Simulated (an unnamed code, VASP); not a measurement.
## Ag: VASP beside the unnamed code

INCAR

```
SYSTEM = Ag
PREC = Accurate ; ENCUT = 520
EDIFF = 1E-7 ; ISMEAR = 0
SIGMA = 0.15 ; LREAL = .FALSE.
LASPH = .TRUE. ; NELM = 100
ALGO = Fast ; ISIF = 2
LWAVE = .FALSE. ; LCHARG = .FALSE.
GGA = PE ; NBANDS = 42
```

The input KPOINTS:

```
regular mesh
0
G
  18 18 4
  0 0 0
```

The input POSCAR:

```
Ag
1.0
    2.0431000000     -2.0431000000      0.0000000000
    2.0431000000      0.0000000000     -2.0431000000
    9.8751195400      7.3210402300      7.3210402300
Ag
6
Direct
    0.6319486117      0.6319486117      0.0833166667
   -0.3819680550     -0.3819680550      0.9166500000
    0.2291652783      0.2291652783      0.2499833333
    0.4235986117      0.4235986117      0.5833166667
   -0.1736180550     -0.1736180550      0.4166500000
    0.0208152783      0.0208152783      0.7499833333
```

Input for the unnamed code:

```yaml
crystal:
  lattice:
    - [2.0431, -2.0431, 0.0]
    - [2.0431, 0.0, -2.0431]
    - [9.87511954, 7.32104023, 7.32104023]
  atoms:
    - { symbol: Ag, position: [0.6319486117, 0.6319486117, 0.0833166667] }
    - { symbol: Ag, position: [-0.381968055, -0.381968055, 0.91665] }
    - { symbol: Ag, position: [0.2291652783, 0.2291652783, 0.2499833333] }
    - { symbol: Ag, position: [0.4235986117, 0.4235986117, 0.5833166667] }
    - { symbol: Ag, position: [-0.173618055, -0.173618055, 0.41665] }
    - { symbol: Ag, position: [0.0208152783, 0.0208152783, 0.7499833333] }
basis:
  ecutwfc: 420
kpoints:
  mp_grid: { grid: [18, 18, 4] }
hamiltonian:
  xc: pbe
scf:
  occupations: { method: gaussian, width: 0.15 }
output:
  forces: true
  stress: true
  eigenvalues: true
```

Alike in both runs: task single point; functional PBE; k mesh 18 × 18 × 4; occupations gaussian, width 0.15 eV; no spin polarisation.

|  | VASP | unnamed code |
| --- | --- | --- |
| version | VASP 6.6.1 | unnamed code |
| potentials or method | VASP PAW PBE potentials, release 64 (Ag) | scalar-relativistic, plane waves, PAW |
| plane-wave cutoff (eV) | 520 | 420 |
| valence electrons in the cell | 66 | 114 |

|  | VASP | unnamed code | unnamed code less VASP |
| --- | --- | --- | --- |
| gap on the k mesh at the Fermi level (eV) | none | none | - |
| pressure (GPa) | 7.2 | 7.4 | +0.20 |
| traceless stress, the component that is largest in VASP (GPa) | 3.63 | 3.67 | +0.044 |
| rms of the force components (eV/Å) | 0.805 | 0.815 | +0.0102 |

Atom by atom the forces differ by 0.010 eV/Å (rms over components). A gap of «none» marks a metal or a gap that the smearing closes. VASP's potentials hold 66 valence electrons a cell and the unnamed code's 114, so a difference there can come from the potentials and not from the codes.

Time and hardware:

- unnamed code: 60 s of wall time on 2 threads of an Intel Xeon Platinum 8175M (Skylake/Cascade Lake), started by `dft run input.yaml --threads 2 --pin off --max-ram 5120MiB --backend cpu --events-out ev --progress --plain --runs-dir out`.

Each run was timed once on a shared host, so it is rough. A run may also have computed things that aren't shown. The unnamed code was a development build. These times show the scale of the cost.
